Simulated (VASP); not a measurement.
# LaH in VASP: a series of runs

Runs on LaH. Level: PBE. Tasks: single point.

All numbers are computed with VASP 6.6.1; they aren't measurements. Logs are shortened: lines on timing, memory, paths and dates and some standing lists are left out, and cuts for length are marked.

## (1) The cell of the first run

The typed cell holds 2 atoms: a = 3.727 Å, b = 3.727 Å, c = 3.727 Å, α = 119.99°, β = 119.99°, γ = 90.02°.

The cell was generated, and may not be a known phase.

## (2) Single point, PBE

Contents of INCAR:

```
  PREC = Accurate
  ENCUT = 520
  EDIFF = 1E-6
  ISMEAR = 0
  SIGMA = 0.2
  LREAL = F
  LASPH = T
  NELM = 100
  ALGO = Fast
  ISIF = 2
  LWAVE = F
  LCHARG = F
  GGA = PE
  NBANDS = 13
```

Contents of KPOINTS:

```
Automatic mesh
0
Gamma
  7 7 7
```

Contents of POSCAR:

```
LaH
1.0
   -1.8640083789      1.8640083789      2.6352178042
    1.8640083789     -1.8640083789      2.6352178042
    1.8640083789      1.8640083789     -2.6352178042
La H
1 1
Direct
    0.0000000000      0.0000000000      0.0000000000
    0.5000000000      0.5000000000      0.0000000000
```

Potentials or basis: VASP PAW PBE potentials, release 64 (La, H).

On the command line:

```sh
> cat potpaw_PBE.64/La/POTCAR potpaw_PBE.64/H/POTCAR > POTCAR
> mpirun -np 1 vasp_std > vasp.out
```

OUTCAR:

```text
PREC = Accurate
   ENCUT = 520
   EDIFF = 1E-6
   ISMEAR = 0
   LREAL = F
   LASPH = T
   NELM = 100
   ISIF = 2
   GGA = PE

 ion  position               nearest neighbor table
   1  0.000  0.000  0.000-
   2  0.500  0.500  0.000-

  LATTYP: Found a body centered tetragonal cell.
 ALAT       =     3.7280167578
 C/A-ratio  =     1.4137371023

  Lattice vectors:

 A1 = (  -1.8640083789,   1.8640083789,   2.6352178042)
 A2 = (   1.8640083789,  -1.8640083789,   2.6352178042)
 A3 = (   1.8640083789,   1.8640083789,  -2.6352178042)

Analysis of symmetry for initial positions (statically):
=====================================================================
 Subroutine PRICEL returns:
 Original cell was already a primitive cell.

 Routine SETGRP: Setting up the symmetry group for a
 body centered tetragonal supercell.

 Subroutine GETGRP returns: Found 16 space group operations
 (whereof 16 operations were pure point group operations)
 out of a pool of 16 trial point group operations.

The static configuration has the point symmetry D_4h.

Analysis of symmetry for dynamics (positions and initial velocities):
=====================================================================
 Subroutine PRICEL returns:
 Original cell was already a primitive cell.

 Routine SETGRP: Setting up the symmetry group for a
 body centered tetragonal supercell.

 Subroutine GETGRP returns: Found 16 space group operations
 (whereof 16 operations were pure point group operations)
 out of a pool of 16 trial point group operations.

The dynamic configuration has the point symmetry D_4h.

 Subroutine INISYM returns: Found 16 space group operations
 (whereof 16 operations are pure point group operations),
 and found     1 'primitive' translations

----------------------------------------------------------------------------------------

                                     Primitive cell

  volume of cell :      36.6245

  direct lattice vectors                    reciprocal lattice vectors
    -1.864008379  1.864008379  2.635217804     0.000000000  0.268239138  0.189737637
     1.864008379 -1.864008379  2.635217804     0.268239138  0.000000000  0.189737637
     1.864008379  1.864008379 -2.635217804     0.268239138  0.268239138  0.000000000

  length of vectors
     3.727388811  3.727388811  3.727388811     0.328561419  0.328561419  0.379347426

  position of ions in fractional coordinates (direct lattice)
[... 87 lines left out ...]
   POTIM  = 0.5000    time-step for ionic-motion
   TEBEG  =    0.0;   TEEND  =   0.0 temperature during run
   PSTRESS=    0.0 pullay stress
   NELECT =      12.0000    total number of electrons
   NUPDOWN=      -1.0000    fix difference up-down
   EMIN   =  10.00;   EMAX   =-10.00  energy-range for DOS
   EFERMI =   0.00;   METHOD = LEGACY
   ISMEAR =     0;   SIGMA  =   0.20  broadening in eV -4-tet -1-fermi 0-gaus
   EFERMI_NEDOS =   21; number of points for ismear=-14 and -15
   IALGO  =     68    algorithm
   IMIX   =      4    mixing-type and parameters
     AMIX     =   0.40;   BMIX     =  1.00
     AMIX_MAG =   1.60;   BMIX_MAG =  1.00
  volume/ion in A,a.u.               =      18.31       123.58
  Fermi-wavevector in a.u.,A,eV,Ry     =   1.128612  2.132767 17.330613  1.273764
  Thomas-Fermi vector in A             =   2.265302
   LORBIT       =      0    0 simple, 1 ext, 2 COOP (PROOUT), +10 PAW based schemes
   GGA     = PE    functional components
   LHFCALC =     F    Hartree Fock is set to
   AEXX    =    0.0000 exact exchange contribution
   IVDW    =     0    specifies the selected vdW correction
   LEPSILON=     F    determine dielectric tensor
   LRPA    =     F    only Hartree local field effects (RPA)
 non-spin polarized calculation
 RMM-DIIS sequential band-by-band and
 Gauss-broadening in eV      SIGMA  =   0.20
  energy-cutoff  :      520.00
  volume of cell :       36.62
 maximum number of plane-waves:       998
   NGX = 13   NGY = 13   NGZ = 13

 number of electron      11.9999998 magnetization

 Free energy of the ion-electron system (eV)
  ---------------------------------------------------
  ext. energy  EPLUGINS =         0.00000000
  ---------------------------------------------------
  free energy    TOTEN  =        -9.14771757 eV

  energy without entropy =       -9.13300877  energy(sigma->0) =       -9.14036317

 E-fermi :   8.5894     XC(G=0): -10.0319

 val. band max:        8.5712151077   @ k =  -0.1429   0.1429   0.1429
 cond. band min:       8.6917807532   @ k =  -0.1429   0.1429   0.0000
 fundamental gap:      0.1205656455
 Fermi energy:         8.5894346835

 k-point     1 :       0.0000    0.0000    0.0000
  band No.  band energies     occupation
      1     -24.4002      2.00000
      2      -7.3643      2.00000
      3      -7.3643      2.00000
      4      -7.3643      2.00000
      5       2.4588      2.00000
      6       9.7934      0.00000
      7       9.8360      0.00000
      8       9.8360      0.00000
      9       9.8391      0.00000
     10      10.2165      0.00000
     11      10.2165      0.00000
     12      10.2173      0.00000
     13      10.9382      0.00000
[... 354 lines left out ...]
  band No.  band energies     occupation
      1     -24.1253      2.00000
      2      -8.5845      2.00000
      3      -8.0377      2.00000
      4      -7.8843      2.00000
      5       3.4136      2.00000
      6       7.6348      2.00000
      7       9.5768      0.00000
      8      10.1974      0.00000
      9      10.3919      0.00000
     10      10.4265      0.00000
     11      10.6973      0.00000
     12      10.7373      0.00000
     13      10.7900      0.00000

 [... further k-points ...]

------------------------ aborting loop because EDIFF is reached ----------------------------------------

  FORCE on cell =-STRESS in cart. coord.  units (eV):
  Direction    XX          YY          ZZ          XY          YZ          ZX
  --------------------------------------------------------------------------------------
  -------------------------------------------------------------------------------------
  Total       -0.0213755     -0.0213755     -0.0166817      0.0000000      0.0000000      0.0000000
  in kB       -0.9350922     -0.9350922     -0.7297591      0.0000000      0.0000000      0.0000000
  external PRESSURE =      -0.8666478 kB  Pullay stress =       0.0000000 kB

 VOLUME and BASIS-vectors are now :
 -----------------------------------------------------------------------------
  energy-cutoff  :      520.00
  volume of cell :       36.62
      direct lattice vectors                 reciprocal lattice vectors
    -1.864008379  1.864008379  2.635217804     0.000000000  0.268239138  0.189737637
     1.864008379 -1.864008379  2.635217804     0.268239138  0.000000000  0.189737637
     1.864008379  1.864008379 -2.635217804     0.268239138  0.268239138  0.000000000

 POSITION                                       TOTAL-FORCE (eV/Angst)
 -----------------------------------------------------------------------------------
      0.00000      0.00000      0.00000         0.000000     -0.000000      0.000000
      0.00000      0.00000      2.63522        -0.000000      0.000000     -0.000000
 -----------------------------------------------------------------------------------
    total drift:                                0.000000     -0.000000     -0.000000

  FREE ENERGIE OF THE ION-ELECTRON SYSTEM (eV)
  ---------------------------------------------------
  free  energy   TOTEN  =        -9.1477175699 eV

  energy  without entropy=       -9.1330087704  energy(sigma->0) =       -9.14036317
```

OSZICAR:

```text
N       E                     dE             d eps       ncg     rms          rms(c)
DAV:   1     0.958826058741E+02    0.95883E+02   -0.43009E+03  1064   0.125E+03
DAV:   2    -0.263092661348E+01   -0.98514E+02   -0.92171E+02  1317   0.185E+02
DAV:   3    -0.902060385739E+01   -0.63897E+01   -0.62158E+01  1409   0.802E+01
[... 18 lines left out ...]
RMM:  22    -0.914771296161E+01   -0.23897E-05   -0.23886E-05  1426   0.292E-02    0.180E-03
RMM:  23    -0.914771474166E+01   -0.17801E-05   -0.20837E-05  1382   0.263E-02    0.110E-03
RMM:  24    -0.914771588378E+01   -0.11421E-05   -0.11796E-05  1356   0.249E-02    0.931E-04
RMM:  25    -0.914771697038E+01   -0.10866E-05   -0.11322E-05  1290   0.223E-02    0.789E-04
RMM:  26    -0.914771756988E+01   -0.59949E-06   -0.63782E-06  1245   0.212E-02
   1 F= -.91477176E+01 E0= -.91403632E+01  d E =-.147088E-01
```

stdout:

```text
POSCAR found type information on POSCAR LaH
 POSCAR found :  2 types and       2 ions
 scaLAPACK will be used
 LDA part: xc-table for (Slater+PW92), standard interpolation
 POSCAR, INCAR and KPOINTS ok, starting setup
 FFT: planning ... GRIDC
 FFT: planning ... GRID_SOFT
 FFT: planning ... GRID
 WAVECAR not read
 entering main loop
WARNING in EDDRMM: call to ZHEGV failed, returncode =   8  4      6
```

Wall time 42 s (1 thread of Oxide Virtual Turin-like, shared host); peak memory 0.14 GiB.

What came out:

```yaml
Free_energy: -9.1477 eV
Pressure: -0.1 GPa
Band_gap_on_the_k_mesh: zero (bands 6 and 7 overlap by 1.30 eV)
```

Caveat: spin-orbit coupling is left out, which moves the levels of the heavy elements.

## (3) Single point, PBE (16.60 Å³/atom)

This run uses another cell than the first one, of 16.60 Å³/atom.

Contents of INCAR:

```
ALGO = Fast
EDIFF = 1E-6
ENCUT = 520
GGA = PE
ISIF = 2
ISMEAR = 0
LASPH = True
LCHARG = False
LREAL = False
LWAVE = False
NBANDS = 13
NELM = 60
PREC = Accurate
SIGMA = 0.1
```

Contents of KPOINTS:

```
k-points
0
Gamma
  14 14 14
```

Contents of POSCAR:

```
LaH
1.0
    0.0000000000      2.5508865238      2.5508865238
    2.5508865238      0.0000000000      2.5508865238
    2.5508865238      2.5508865238      0.0000000000
La H
1 1
Direct
    0.0000000000      0.0000000000      0.0000000000
    0.5000000000      0.5000000000      0.5000000000
```

Potentials or basis: VASP PAW PBE potentials, release 64 (La, H).

On the command line:

```sh
> cat potpaw_PBE.64/La/POTCAR potpaw_PBE.64/H/POTCAR > POTCAR
> mpirun -np 1 vasp_std > vasp.out
```

It took 1.8 min on 1 thread of Oxide Virtual Turin-like, shared host; peak memory 0.17 GiB.

Results (log left out):

```yaml
Free_energy: -9.0823 eV
Pressure: 5.6 GPa
Band_gap_on_the_k_mesh: zero (bands 6 and 7 overlap by 1.41 eV)
```

Levels at points of the mesh, in eV from the Fermi level:
```csv
k point,band 3,band 4,band 5,band 6,band 7,band 8,band 9,band 10
"(0.00, 0.00, 0.00)",-15.61,-15.61,-6.25,1.27,1.31,1.31,1.31,1.80
"(0.50, 0.00, 0.00)",-15.85,-15.85,-3.18,-2.25,0.75,0.75,1.73,1.96
"(0.50, 0.50, 0.00)",-16.31,-16.31,-6.21,-1.93,2.01,2.01,2.06,2.08
```

Caveat: the cell stands under pressure; spin-orbit coupling is left out, which moves the levels of the heavy elements.

## (4) Single point, PBE

This run uses another cell than the first one, of 18.24 Å³/atom.

Contents of INCAR:

```
ALGO = Normal ; EDIFF = 1E-6
ENCUT = 520 ; GGA = PE
ISIF = 2 ; ISMEAR = 0
LASPH = True ; LCHARG = True
LELF = True ; LREAL = False
LVHAR = True ; LWAVE = False
NBANDS = 13 ; NELM = 100
PREC = Accurate ; SIGMA = 0.1
```

KPOINTS is that of step 3.

Contents of POSCAR:

```
LaH
1.0
    0.0000000000      2.6323522769      2.6323522769
    2.6323522769      0.0000000000      2.6323522769
    2.6323522769      2.6323522769      0.0000000000
La H
1 1
Direct
    0.0000000000      0.0000000000      0.0000000000
    0.5000000000      0.5000000000      0.5000000000
```

On the command line:

```sh
> cat potpaw_PBE.64/La/POTCAR potpaw_PBE.64/H/POTCAR > POTCAR
> mpirun -np 1 vasp_std > vasp.out
```

Run time: 59 s. Hardware: 1 thread of Oxide Virtual Turin-like, shared host; peak memory 0.18 GiB.

It converged, with:

| Property | Result |
| --- | --- |
| Free energy | -9.1362 eV |
| Pressure | -0.1 GPa |
| Band gap on the k mesh | zero (bands 6 and 7 overlap by 1.37 eV) |

Levels at points of the mesh, in eV from the Fermi level:
| k point | band 3 | band 4 | band 5 | band 6 | band 7 | band 8 | band 9 | band 10 |
| --- | --- | --- | --- | --- | --- | --- | --- | --- |
| (0.00, 0.00, 0.00) | -15.91 | -15.91 | -6.11 | 1.23 | 1.27 | 1.27 | 1.27 | 1.66 |
| (0.50, 0.00, 0.00) | -16.10 | -16.10 | -3.23 | -2.12 | 0.79 | 0.79 | 1.54 | 1.78 |
| (0.50, 0.50, 0.00) | -16.45 | -16.45 | -5.77 | -1.66 | 1.80 | 1.80 | 1.83 | 1.87 |

Caveat: spin-orbit coupling is left out, which moves the levels of the heavy elements.

## (5) Single point, PBE

This run uses another cell than the first one, of 18.22 Å³/atom.

Contents of INCAR:

```
SYSTEM = LaH
PREC = Accurate
ENCUT = 520
EDIFF = 1E-6
ISMEAR = 0
SIGMA = 0.1
LREAL = .False.
LASPH = .True.
NELM = 80
ALGO = Fast
ISIF = 2
LWAVE = .False.
LCHARG = .True.
GGA = PE
LELF = .True.
LVHAR = .True.
NBANDS = 13
```

Contents of KPOINTS:

```
regular mesh
0
Gamma
  16 16 16
  0 0 0
```

Contents of POSCAR:

```
LaH
1.0
    0.0000000000      2.6312168763      2.6312168763
    2.6312168763      0.0000000000      2.6312168763
    2.6312168763      2.6312168763      0.0000000000
La H
1 1
Direct
    0.0000000000      0.0000000000      0.0000000000
    0.5000000000      0.5000000000      0.5000000000
```

On the command line:

```sh
> cat potpaw_PBE.64/La/POTCAR potpaw_PBE.64/H/POTCAR > POTCAR
> mpirun -np 1 vasp_std > vasp.out
```

Wall time 96 s (1 thread of Oxide Virtual Turin-like, shared host); peak memory 0.2 GiB.

It converged, with:

```yaml
Free_energy: -9.1355 eV
Pressure: -0.1 GPa
Band_gap_on_the_k_mesh: zero (bands 6 and 7 overlap by 1.53 eV)
```

Levels at points of the mesh, in eV from the Fermi level:
```csv
k point,band 3,band 4,band 5,band 6,band 7,band 8,band 9,band 10
"(0.00, 0.00, 0.00)",-15.94,-15.94,-6.15,1.20,1.25,1.25,1.25,1.63
"(0.50, 0.00, 0.00)",-16.12,-16.12,-3.26,-2.16,0.76,0.76,1.52,1.76
"(0.50, 0.50, 0.00)",-16.47,-16.47,-5.81,-1.69,1.78,1.78,1.81,1.84
```

Caveat: spin-orbit coupling is left out, which moves the levels of the heavy elements.

## (6) Overview

```tsv
cell	k mesh	smearing	gap on the mesh (eV)	pressure (GPa)
a = 3.727 Å, angles 120.0, 120.0, 90.0°, 2 atoms, atomic positions A	7 × 7 × 7	gaussian 0.2 eV	none	-0.1
a = 3.607 Å, angles 60.0°, 2 atoms, atomic positions B	14 × 14 × 14	gaussian 0.1 eV	none	5.6
a = 3.723 Å, angles 60.0°, 2 atoms, atomic positions B	14 × 14 × 14	gaussian 0.1 eV	none	-0.1
a = 3.721 Å, angles 60.0°, 2 atoms, atomic positions B	16 × 16 × 16	gaussian 0.1 eV	none	-0.1
```

Alike in all rows: task single point; level PBE; potentials or basis VASP PAW PBE potentials, release 64 (La, H); no spin polarisation; cutoff (eV) 520.

Caveats: spin-orbit coupling is left out, which moves the levels of the heavy elements; the cell stands under pressure (at least some runs).

Total energies depend on the potentials used, so only differences within one code and one set of settings carry meaning.

The gap in the log of VASP goes by the Fermi energy; the results here count the filled bands.